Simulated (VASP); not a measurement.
Input of a VASP 6.6.1 run:

The input INCAR:

```
SYSTEM = Y2C
PREC     = Accurate       ! precision mode
ENCUT    = 520            ! plane-wave cutoff, eV
EDIFF    = 1E-7           ! SCF threshold, eV
ISMEAR   = -1             ! smearing method
SIGMA    = 0.05           ! smearing width, eV
LREAL    = .False.        ! projectors in reciprocal space
LASPH    = .True.         ! aspherical terms in the spheres
NELM     = 60             ! most SCF steps
ALGO     = Normal         ! electronic algorithm
ISIF     = 2              ! what is computed and relaxed
LWAVE    = .False.        ! write WAVECAR
LCHARG   = .False.        ! write CHGCAR
NBANDS   = 20             ! bands
```

Contents of KPOINTS:

```
Automatic mesh
0
Gamma
  10 10 10
  0 0 0
```

POSCAR

```
Y2C
1.0
    1.8124150000      1.0463982881      5.9880000000
   -1.8124150000      1.0463982881      5.9880000000
    0.0000000000     -2.0927965763      5.9880000000
Y C
2 1
Direct
    0.2037647000      0.2037647000      0.4137647000
    0.7420700000      0.7420700000      0.7420700000
    0.0541653000      0.0541653000     -0.1558347000
```

Potentials or basis: VASP PAW LDA potentials, release 64 (Y_sv, C).

Command:

```sh
$ cat potpaw_LDA.64/Y_sv/POTCAR potpaw_LDA.64/C/POTCAR > POTCAR
$ mpirun -np 1 vasp_std > vasp.out
```

Question: Predict the band gap on the k mesh.

Answer: Zero (bands 13 and 14 overlap by 0.39 eV).

Question: Predict the pressure.

Answer: 31.0 GPa.

Question: Predict the largest force.

Answer: 32.282 eV/Å.

Forces in eV/Å, atoms in the order of the input:
```
Y     0.000  26.491 -18.448
Y     0.000  -0.247   0.789
C     0.000 -26.244  17.659
```

Caveat: the cell differs from its parent crystal (shortest bond scaled by 0.58); atoms lie so close that the PAW spheres overlap strongly, which falsifies energies and pressures; the stress differs along the axes, from -4 to 65 GPa; forces of over 1 eV/Å act on the atoms, so gaps and moduli don't describe the material at rest.

The LDA single point behind this (3 atoms in its input) took 17 min (wall time) on one MPI rank of Intel Xeon Platinum 8488C (Sapphire Rapids). The host was shared with other jobs.
